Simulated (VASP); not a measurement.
Write the native input for VASP 6.6.1 that does the following.

```
Task                   : relaxation of cell and atoms
Functional             : PBE
Potentials or basis    : VASP PAW PBE potentials, release 64 (Be, Zn, Se)
Cutoff                 : 600 eV
k mesh                 : 6 × 6 × 5
Occupations            : gaussian, width 0.2 eV
Spin                   : no spin polarisation
Dipole correction      : no
Further INCAR settings : ALGO = Normal; EDIFF = 1e-07; IBRION = 2; EDIFFG = -0.08; NSW = 36; ISIF = 3
```

The structure of BeZnSe lies in POSCAR:

```
BeZnSe
1.0
    3.5921220300      0.0000000000      0.0000000000
   -1.7960610200      3.1108689400      0.0000000000
    0.0000000000      0.0000000000      3.6514355900
Be Zn Se
1 1 1
Direct
    0.3333333300      0.6666666700      0.0000000000
    0.0000000000      0.0000000000      0.0000000000
    0.6666666700      0.3333333300      0.5000000000
```

The cell was generated, and may not be a known phase.

These files were run (other wordings do the same):

INCAR

```
SYSTEM = BeZnSe
ALGO = Normal
EDIFF = 1E-7
EDIFFG = -0.08
ENCUT = 600
GGA = PE
GGA_COMPAT = .False.
IBRION = 2
ISIF = 3
ISMEAR = 0
LASPH = .True.
LCHARG = .False.
LREAL = .False.
LWAVE = .False.
NELM = 120
NELMIN = 4
NSW = 36
PREC = Accurate
SIGMA = 0.2
```

KPOINTS

```
k-points
0
Gamma
  6 6 5
  0 0 0
```

Potentials or basis: VASP PAW PBE potentials, release 64 (Be, Zn, Se).

Command:

```sh
$ cat potpaw_PBE.64/Be/POTCAR potpaw_PBE.64/Zn/POTCAR potpaw_PBE.64/Se/POTCAR > POTCAR
$ mpirun -np 1 vasp_std > vasp.out
```

Results of the run:

The relaxed volume is 16.51 Å³/atom, the relaxed cell is a = 3.929 Å, b = 3.929 Å, c = 3.706 Å, α = 90.00°, β = 90.00°, γ = 120.00° and the space group after relaxing (to 0.1 Å) is P-6m2 (No. 187). The energy gained by relaxing is 177.4 meV/atom, the ionic steps are 6 and the pressure after relaxing is 0.0 GPa. The band gap on the k mesh is zero (bands 10 and 11 overlap by 2.55 eV).

Caveat: the volume moved by over 15 % at a fixed basis, so the end points are rough.

Run time: 65 s on 1 thread of Intel Xeon 8481C, with other jobs on the host, peak memory 0.18 GiB.
